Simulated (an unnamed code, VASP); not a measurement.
# One calculation of TeAs3F, two programs

```
Te As F
1.0
     5.86682    0.00000    0.00000
    -2.93341    5.08082    0.00000
     0.00000    0.00000    4.86351
Te As F
1 3 1
Direct
  0.33333 0.66667 0.50000
  0.18946 0.81054 0.00000
  0.18946 0.37891 0.00000
  0.62109 0.81054 0.00000
  0.00000 0.00000 0.50000
```

Alike in both runs: functional PBE; k mesh 6 × 6 × 8; occupations gaussian, width 0.1 eV; no spin polarisation.

The unnamed code relaxed the structure, and its values are those at the end. VASP's run is a single point on that final structure, the one shown.

```csv
,VASP,unnamed code
version,VASP 6.6.1,unnamed code
potentials or method,"VASP PAW PBE potentials, release 64 (Te, As, F)","scalar-relativistic, plane waves, PAW"
plane-wave cutoff (eV),600,420
valence electrons in the cell,28,68
```

The unnamed code gave:

| Item | Value |
| --- | --- |
| gap on the k mesh at the Fermi level (eV) | none |
| pressure (GPa) | 0.0 |
| rms of the force components (eV/Å) | 0.000 |

Which values does VASP return?

gap on the k mesh at the Fermi level (eV): none; pressure (GPa): 0.1; rms of the force components (eV/Å): 0.027.

A gap of «none» marks a metal or a gap that the smearing closes. VASP's potentials hold 28 valence electrons a cell and the unnamed code's 68, so a difference there can come from the potentials and not from the codes.

Spin-orbit coupling is off throughout.

Time and hardware:

- unnamed code: 292 s of wall time on 1 thread of an Arm Neoverse N1, started by `dft run input.yaml --threads 1 --pin off --max-ram 2560MiB --backend cpu --events-out ev --progress --plain --runs-dir out`.

Each time is that of a single run on a shared host, so it is rough. The unnamed code's time covers its whole relaxation, of 8 steps. The unnamed code was a development build. These times show the scale of the cost.
